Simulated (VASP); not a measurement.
# BeH2 (Cmcm) in VASP: relaxation of cell and atoms with PBE

Aim: the relaxation of cell and atoms of BeH2 with PBE.

Everything below comes from runs of VASP 6.6.1. Logs are shortened: lines on timing, memory, paths and dates and some standing lists are left out, and cuts for length are marked.

## Step 1: The cell of the first run

It takes space group Cmcm (No. 63, orthorhombic). Conventional cell: a = 6.668 Å, b = 3.837 Å, c = 3.819 Å, α = 90.00°, β = 90.00°, γ = 90.00°. Be (site symmetry m2m) has 10 H at 2.21 to 2.25 Å and 2 Be at 2.41 Å within 2.9 Å. H (site symmetry m) has 5 Be at 2.21 to 2.25 Å and 7 H at 2.22 to 2.42 Å within 2.9 Å.

The cell was built from a structure type or drawn by symmetry, and may not be a known phase.

## Step 2: Relaxation of cell and atoms, PBE

The input, INCAR:

```
ALGO = Normal
EDIFF = 1E-7
EDIFFG = -0.08
ENCUT = 600
GGA = PE
GGA_COMPAT = F
IBRION = 2
ISIF = 3
ISMEAR = 0
LASPH = T
LCHARG = F
LREAL = F
LWAVE = F
NELM = 120
NELMIN = 4
NSW = 36
PREC = Accurate
SIGMA = 0.15
```

The input, KPOINTS:

```
k-points
0
Gamma
  4 4 3
```

The input, POSCAR:

```
BeH2
1.0
    3.3341560300     -1.9187477200      0.0000000000
    3.3341560300      1.9187477200      0.0000000000
    0.0000000000      0.0000000000      3.8186260900
Be H
2 4
Direct
    0.3084408000      0.6915592000      0.2500000000
    0.6915592000      0.3084408000      0.7500000000
    0.3607862300      0.9723967900      0.7500000000
    0.9723967900      0.3607862300      0.2500000000
    0.0276032100      0.6392137700      0.7500000000
    0.6392137700      0.0276032100      0.2500000000
```

Potentials or basis: VASP PAW PBE potentials, release 64 (Be, H).

The run is started by

```sh
> cat potpaw_PBE.64/Be/POTCAR potpaw_PBE.64/H/POTCAR > POTCAR
> mpirun -np 1 vasp_std > vasp.out
```

OUTCAR:

```text
EDIFF = 1E-7
   EDIFFG = -0.08
   ENCUT = 600
   GGA = PE
   IBRION = 2
   ISIF = 3
   ISMEAR = 0
   LASPH = T
   LREAL = F
   NELM = 120
   NELMIN = 4
   NSW = 36
   PREC = Accurate

 ion  position               nearest neighbor table
   1  0.308  0.692  0.250-
   2  0.692  0.308  0.750-
   3  0.361  0.972  0.750-
   4  0.972  0.361  0.250-
   5  0.028  0.639  0.750-
   6  0.639  0.028  0.250-

  LATTYP: Found a base centered orthorhombic cell.
 ALAT       =     3.8374954400
 B/A-ratio  =     1.7376729599
 C/A-ratio  =     0.9950828997

  Lattice vectors:

 A1 = (  -3.3341560300,  -1.9187477200,   0.0000000000)
 A2 = (   3.3341560300,  -1.9187477200,   0.0000000000)
 A3 = (   0.0000000000,   0.0000000000,   3.8186260900)

Analysis of symmetry for initial positions (statically):
=====================================================================
 Subroutine PRICEL returns:
 Original cell was already a primitive cell.

 Routine SETGRP: Setting up the symmetry group for a
 base centered orthorhombic supercell.

 Subroutine GETGRP returns: Found  8 space group operations
 (whereof  4 operations were pure point group operations)
 out of a pool of  8 trial point group operations.

The static configuration has the point symmetry C_2h.
 The point group associated with its full space group is D_2h.

Analysis of symmetry for dynamics (positions and initial velocities):
=====================================================================
 Subroutine PRICEL returns:
 Original cell was already a primitive cell.

 Routine SETGRP: Setting up the symmetry group for a
 base centered orthorhombic supercell.

 Subroutine GETGRP returns: Found  8 space group operations
 (whereof  4 operations were pure point group operations)
 out of a pool of  8 trial point group operations.

The dynamic configuration has the point symmetry C_2h.
 The point group associated with its full space group is D_2h.

 Subroutine INISYM returns: Found  8 space group operations
 (whereof  4 operations are pure point group operations),
 and found     1 'primitive' translations

----------------------------------------------------------------------------------------

                                     Primitive cell

  volume of cell :      48.8586

  direct lattice vectors                    reciprocal lattice vectors
     3.334156030 -1.918747720  0.000000000     0.149962988 -0.260586629  0.000000000
     3.334156030  1.918747720  0.000000000     0.149962988  0.260586629  0.000000000
     0.000000000  0.000000000  3.818626090     0.000000000  0.000000000  0.261874291

  length of vectors
     3.846841464  3.846841464  3.818626090     0.300656430  0.300656430  0.261874291

  position of ions in fractional coordinates (direct lattice)
     0.308440800  0.691559200  0.250000000
     0.691559200  0.308440800  0.750000000
     0.360786230  0.972396790  0.750000000
     0.972396790  0.360786230  0.250000000
     0.027603210  0.639213770  0.750000000
     0.639213770  0.027603210  0.250000000

  ion indices of the primitive-cell ions
   primitive index   ion index
                 1           1
                 2           2
                 3           3
                 4           4
                 5           5
                 6           6

----------------------------------------------------------------------------------------

 KPOINTS: k-points

Automatic generation of k-mesh.
 Grid dimensions read from file:
 generate k-points for:    4    4    3

 Generating k-lattice:

  Cartesian coordinates                     Fractional coordinates (reciprocal lattice)
     0.037490747 -0.065146657  0.000000000     0.250000000  0.000000000  0.000000000
     0.037490747  0.065146657  0.000000000     0.000000000  0.250000000  0.000000000
     0.000000000  0.000000000  0.087291430     0.000000000  0.000000000  0.333333333

  Length of vectors
     0.075164107  0.075164107  0.087291430

  Shift w.r.t. Gamma in fractional coordinates (k-lattice)
     0.000000000  0.000000000  0.000000000

 Subroutine IBZKPT returns following result:
 ===========================================

 Found     14 irreducible k-points:

 Following reciprocal coordinates:
            Coordinates               Weight
  0.000000  0.000000  0.000000      1.000000
  0.250000 -0.000000  0.000000      4.000000
  0.500000 -0.000000  0.000000      2.000000
  0.250000  0.250000  0.000000      2.000000
  0.500000  0.250000  0.000000      4.000000
 -0.250000  0.250000  0.000000      2.000000
  0.500000  0.500000  0.000000      1.000000
  0.000000  0.000000  0.333333      2.000000
  0.250000 -0.000000  0.333333      8.000000
  0.500000 -0.000000  0.333333      4.000000
  0.250000  0.250000  0.333333      4.000000
  0.500000  0.250000  0.333333      8.000000
 -0.250000  0.250000  0.333333      4.000000
  0.500000  0.500000  0.333333      2.000000
   k-points           NKPTS =     14   k-points in BZ     NKDIM =     14   number of bands    NBANDS=      8
   number of dos      NEDOS =    301   number of ions     NIONS =      6
   total plane-waves  NPLWV =  32768
   dimension x,y,z NGX =    32 NGY =   32 NGZ =   32
   dimension x,y,z NGXF=    64 NGYF=   64 NGZF=   64
   ions per type =               2   4
   NGX,Y,Z   is equivalent  to a cutoff of  13.83, 13.83, 13.93 a.u.
   NGXF,Y,Z  is equivalent  to a cutoff of  27.66, 27.66, 27.86 a.u.
 SYSTEM =  unknown system
   PREC   = accura    normal or accurate (medium, high low for compatibility)
   ISTART =      0    job   : 0-new  1-cont  2-samecut
   ICHARG =      2    charge: 1-file 2-atom 10-const
   ISPIN  =      1    spin polarized calculation?
   LNONCOLLINEAR =      F non collinear calculations
   LSORBIT =      F    spin-orbit coupling
   LASPH  =      T    aspherical Exc in radial PAW
   ENCUT  =  600.0 eV  44.10 Ry    6.64 a.u.   7.68  7.68  7.63*2*pi/ulx,y,z
   NELM   =    120;   NELMIN=  4; NELMDL= -5     # of ELM steps
   EDIFF  = 0.1E-06   stopping-criterion for ELM
   LREAL  =      F    real-space projection
   EDIFFG = -.8E-01   stopping-criterion for IOM
   NSW    =     36    number of steps for IOM
   IBRION =      2    ionic relax: 0-MD 1-quasi-New 2-CG
   NFREE  =      1    steps in history (QN), initial steepest desc. (CG)
   ISIF   =      3    stress and relaxation
   ISYM   =      2    0-nonsym 1-usesym 2-fastsym
   POTIM  = 0.5000    time-step for ionic-motion
   TEBEG  =    0.0;   TEEND  =   0.0 temperature during run
   PSTRESS=    0.0 pullay stress
   NELECT =       8.0000    total number of electrons
   NUPDOWN=      -1.0000    fix difference up-down
   EMIN   =  10.00;   EMAX   =-10.00  energy-range for DOS
   EFERMI =   0.00;   METHOD = LEGACY
   ISMEAR =     0;   SIGMA  =   0.15  broadening in eV -4-tet -1-fermi 0-gaus
   EFERMI_NEDOS =   21; number of points for ismear=-14 and -15
   IALGO  =     38    algorithm
   IMIX   =      4    mixing-type and parameters
     AMIX     =   0.40;   BMIX     =  1.00
     AMIX_MAG =   1.60;   BMIX_MAG =  1.00
  volume/ion in A,a.u.               =       8.14        54.95
  Fermi-wavevector in a.u.,A,eV,Ry     =   0.895622  1.692479 10.913749  0.802138
  Thomas-Fermi vector in A             =   2.017977
   LORBIT       =      0    0 simple, 1 ext, 2 COOP (PROOUT), +10 PAW based schemes
   GGA     = PE    functional components
   LHFCALC =     F    Hartree Fock is set to
   AEXX    =    0.0000 exact exchange contribution
   IVDW    =     0    specifies the selected vdW correction
   LEPSILON=     F    determine dielectric tensor
   LRPA    =     F    only Hartree local field effects (RPA)
 conjugate gradient relaxation of ions
 non-spin polarized calculation
 Gauss-broadening in eV      SIGMA  =   0.15
  energy-cutoff  :      600.00
  volume of cell :       48.86
 maximum number of plane-waves:      1653
 NGX is ok and might be reduce to    32
   NGX = 15   NGY = 15   NGZ = 15

--------------------------------------- Ionic step        1  -------------------------------------------

 number of electron       7.9999999 magnetization

 Free energy of the ion-electron system (eV)
  ---------------------------------------------------
  ext. energy  EPLUGINS =         0.00000000
  ---------------------------------------------------
  free energy    TOTEN  =       -14.11367846 eV

  energy without entropy =      -14.08831846  energy(sigma->0) =      -14.10099846

------------------------ aborting loop because EDIFF is reached ----------------------------------------

  FORCE on cell =-STRESS in cart. coord.  units (eV):
  Direction    XX          YY          ZZ          XY          YZ          ZX
  --------------------------------------------------------------------------------------
  -------------------------------------------------------------------------------------
  Total       -4.2226913     -8.0521423     -6.2779595      0.0000000      0.0000000      0.0000000
  in kB     -138.4710504   -264.0469127   -205.8676771      0.0000000      0.0000000      0.0000000
  external PRESSURE =    -202.7952134 kB  Pullay stress =       0.0000000 kB
[... 101 lines left out ...]
  FREE ENERGIE OF THE ION-ELECTRON SYSTEM (eV)
  ---------------------------------------------------
  free  energy   TOTEN  =       -16.1682914824 eV

  energy  without entropy=      -16.1548840540  energy(sigma->0) =      -16.16158777

 E-fermi :   4.8307     XC(G=0): -10.3947

 val. band max:        4.7750050862   @ k =  -0.2500   0.2500   0.3333
 cond. band min:       5.3478404776   @ k =   0.5000   0.2500   0.0000
 fundamental gap:      0.5728353913
 Fermi energy:         4.8307188536

 k-point     1 :       0.0000    0.0000    0.0000
  band No.  band energies     occupation
      1      -8.6175      2.00000
      2       0.4302      2.00000
      3       2.3012      2.00000
      4       3.4076      2.00000
      5       7.5265      0.00000
      6       8.2640      0.00000
      7       8.6093      0.00000
      8      14.1689      0.00000
[... 133 lines left out ...]
 k-point    14 :       0.5000    0.5000    0.3333
  band No.  band energies     occupation
      1      -4.6226      2.00000
      2      -4.2601      2.00000
      3      -1.2667      2.00000
      4       0.0657      2.00000
      5       9.3131      0.00000
      6      10.6209      0.00000
      7      13.6974      0.00000
      8      15.7300      0.00000

 E-fermi :   3.1616     XC(G=0):  -9.6785

 val. band max:        3.1597713173   @ k =   0.5000   0.2500   0.0000
 cond. band min:       3.2356141028   @ k =   0.5000   0.2500   0.0000
 fundamental gap:      0.0758427855
 Fermi energy:         3.1616065192

 k-point     1 :       0.0000    0.0000    0.0000
  band No.  band energies     occupation
      1      -8.5022      2.00000
      2      -1.3856      2.00000
      3       0.4369      2.00000
      4       1.5191      2.00000
      5       4.9271      0.00000
      6       5.4823      0.00000
      7       8.5710      0.00000
      8      13.2033      0.00000
[... 133 lines left out ...]
 k-point    14 :       0.5000    0.5000    0.3333
  band No.  band energies     occupation
      1      -5.5364      2.00000
      2      -4.6398      2.00000
      3      -2.6019      2.00000
      4      -1.2188      2.00000
      5       8.2802      0.00000
      6       9.3034      0.00000
      7      12.5774      0.00000
      8      12.6453      0.00000

[... ionic steps 4 to 24 ...]

--------------------------------------- Ionic step       25  -------------------------------------------

 number of electron       7.9999996 magnetization

------------------------ aborting loop because EDIFF is reached ----------------------------------------

  FORCE on cell =-STRESS in cart. coord.  units (eV):
  Direction    XX          YY          ZZ          XY          YZ          ZX
  --------------------------------------------------------------------------------------
  -------------------------------------------------------------------------------------
  Total        0.0999878      0.5388044      0.4476542      0.0000000      0.0000000      0.0000000
  in kB        3.5812064     19.2980527     16.0333787      0.0000000      0.0000000      0.0000000
  external PRESSURE =      12.9708793 kB  Pullay stress =       0.0000000 kB
[... 65 lines left out ...]
  energy  without entropy=      -19.2484920265  energy(sigma->0) =      -19.25520437

--------------------------------------- Ionic step       27  -------------------------------------------

 number of electron       7.9999998 magnetization

 Free energy of the ion-electron system (eV)
  ---------------------------------------------------
  ext. energy  EPLUGINS =         0.00000000
  ---------------------------------------------------
  free energy    TOTEN  =       -19.26499666 eV

  energy without entropy =      -19.25150255  energy(sigma->0) =      -19.25824960

 E-fermi :   1.3816     XC(G=0):  -8.2440

 val. band max:        1.3681294195   @ k =   0.5000  -0.0000   0.0000
 cond. band min:       1.4706601426   @ k =  -0.2500   0.2500   0.3333
 fundamental gap:      0.1025307230
 Fermi energy:         1.3816464700

 k-point     1 :       0.0000    0.0000    0.0000
  band No.  band energies     occupation
      1      -9.1347      2.00000
      2      -6.0209      2.00000
      3      -5.3703      2.00000
      4      -3.4400      2.00000
      5      -1.7943      2.00000
      6       3.1217      0.00000
      7       8.0113      0.00000
      8       8.2400      0.00000
[... 174 lines left out ...]
  FREE ENERGIE OF THE ION-ELECTRON SYSTEM (eV)
  ---------------------------------------------------
  free  energy   TOTEN  =       -19.2649966602 eV

  energy  without entropy=      -19.2515025494  energy(sigma->0) =      -19.25824960

 reached required accuracy - stopping structural energy minimisation
```

Run time: 4.7 min. Hardware: 1 thread of Intel Xeon 8259CL, shared host; peak memory 0.18 GiB.

Results:

| Item | Value |
| --- | --- |
| Free energy | -19.2650 eV |
| Relaxed volume | 7.58 Å³/atom |
| Relaxed cell | a = 4.613 Å, b = 4.613 Å, c = 5.082 Å, α = 90.00°, β = 90.00°, γ = 24.87° |
| Space group after relaxing (to 0.1 Å) | Cmcm (No. 63) |
| Energy gained by relaxing | 858.6 meV/atom |
| Ionic steps | 27 |
| Pressure after relaxing | 0.3 GPa |
| Largest force after relaxing | 0.047 eV/Å |
| Band gap on the k mesh | zero (bands 4 and 5 overlap by 3.71 eV) |

Forces in eV/Å, atoms in the order of the input:
```
Be   0.000 -0.036  0.000
Be   0.000  0.036  0.000
H   -0.046 -0.006  0.000
H   -0.046  0.006  0.000
H    0.046 -0.006  0.000
H    0.046  0.006  0.000
```

Step by step:
| step | energy change (eV) | largest force (eV/Å) | pressure (GPa) | volume (Å³) |
| --- | --- | --- | --- | --- |
| 1 | 0.0000 | 0.5874 | -20.28 | 48.86 |
| 2 | -0.9989 | 0.6383 | -18.00 | 41.92 |
| 3 | -2.0546 | 1.2872 | 25.17 | 24.97 |
| 4 | -2.1958 | 1.0189 | 1.73 | 29.86 |
| 5 | -2.2227 | 1.0968 | 6.67 | 28.52 |
| 6 | -2.6094 | 0.5426 | 10.35 | 27.54 |
| 7 | -2.6950 | 0.1265 | 15.61 | 26.75 |
| 8 | -2.9482 | 0.1862 | 3.73 | 29.43 |
| 9 | -3.0955 | 0.5186 | -6.37 | 33.07 |
| 10 | -2.9708 | 0.9466 | -17.36 | 40.96 |
| 11 | -3.1241 | 0.6692 | -10.35 | 34.96 |
| 12 | -3.2451 | 0.6866 | -11.64 | 35.78 |
| 13 | -3.5551 | 0.6896 | -13.71 | 38.19 |
| 14 | -4.0073 | 0.9193 | -14.43 | 42.71 |
| 15 | -4.2567 | 1.6143 | -11.00 | 50.04 |
| 16 | -4.2964 | 1.2480 | -13.08 | 45.90 |
| 17 | -4.7981 | 0.8324 | -7.48 | 45.08 |
| 18 | -4.9819 | 0.5869 | -2.75 | 44.30 |
| 19 | -4.6525 | 1.8321 | 13.48 | 42.36 |
| 20 | -5.0336 | 0.8273 | -0.66 | 43.95 |
| 21 | -5.0300 | 1.1178 | 3.30 | 43.45 |
| 22 | -5.0454 | 0.9599 | 1.03 | 43.72 |
| 23 | -5.1264 | 0.3241 | 2.47 | 43.85 |
| 24 | -5.1315 | 0.0949 | 3.06 | 43.89 |
| 25 | -5.1465 | 0.0400 | 1.30 | 44.73 |
| 26 | -5.1482 | 0.1046 | 0.44 | 45.17 |
| 27 | -5.1513 | 0.0468 | 0.28 | 45.49 |

Final structure:
```
CELL_PARAMETERS angstrom
4.50524 -0.99339 0.00000
4.50524 0.99339 0.00000
0.00000 0.00000 5.08166
ATOMIC_POSITIONS crystal
Be 0.21122 0.78878 0.25000
Be 0.78878 0.21122 0.75000
H 0.41413 0.82763 0.75000
H 0.82763 0.41413 0.25000
H 0.17237 0.58587 0.75000
H 0.58587 0.17237 0.25000
```

Levels at points of the mesh, in eV from the Fermi level:
| k point | band 1 | band 2 | band 3 | band 4 | band 5 | band 6 | band 7 | band 8 |
| --- | --- | --- | --- | --- | --- | --- | --- | --- |
| (0.00, 0.00, 0.00) | -10.52 | -7.40 | -6.75 | -4.82 | -3.18 | 1.74 | 6.63 | 6.86 |
| (0.50, 0.00, 0.00) | -5.59 | -5.15 | -0.01 | 0.42 | 4.71 | 5.56 | 5.76 | 6.04 |
| (0.50, 0.50, 0.00) | -9.93 | -8.04 | -6.80 | -5.81 | -2.94 | 3.96 | 6.37 | 6.72 |

Caveat: the k points lie up to 0.81 Å⁻¹ apart in the final cell, too coarse for converged energies and pressures of a metal; a cell axis changed by over 15 % at a fixed basis, so the end point is rough; the relaxation stopped at a loose force limit of 0.08 eV/Å, so its end isn't a converged minimum.
